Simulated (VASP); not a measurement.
Input of a VASP 6.6.1 run:

INCAR

```
SYSTEM = Ga3N
PREC = Accurate
ENCUT = 520
EDIFF = 1E-6
ISMEAR = 0
SIGMA = 0.1
LREAL = .False.
LASPH = .True.
NELM = 100
ALGO = Normal
ISIF = 2
LWAVE = .False.
LCHARG = .True.
GGA = PE
LELF = .True.
LVHAR = .True.
NBANDS = 30
```

Contents of KPOINTS:

```
Automatic mesh
0
Gamma
  6 6 6
  0 0 0
```

Contents of POSCAR:

```
Ga3N
1.0
    3.8802192666      0.0000000000      0.0000000000
    0.0000000000      3.8802192666      0.0000000000
    0.0000000000      0.0000000000      3.8802192666
Ga N
3 1
Direct
    0.0000000000      0.5000000000      0.5000000000
    0.5000000000      0.0000000000      0.5000000000
    0.5000000000      0.5000000000      0.0000000000
    0.0000000000      0.0000000000      0.0000000000
```

Potentials or basis: VASP PAW PBE potentials, release 64 (Ga_d, N).

Command:

```bash
$ cat potpaw_PBE.64/Ga_d/POTCAR potpaw_PBE.64/N/POTCAR > POTCAR
$ mpirun -np 1 vasp_std > vasp.out
```

What does it give for the pressure?

3.6 GPa.

What does it give for the band gap on the k mesh?

Zero (bands 22 and 23 overlap by 4.88 eV).

Caveat: the cell stands under pressure.

The PBE single point behind this (4 atoms in its input) took 31 s on one MPI rank of Intel Xeon 8481C. The host was shared with other jobs, which can slow a run.
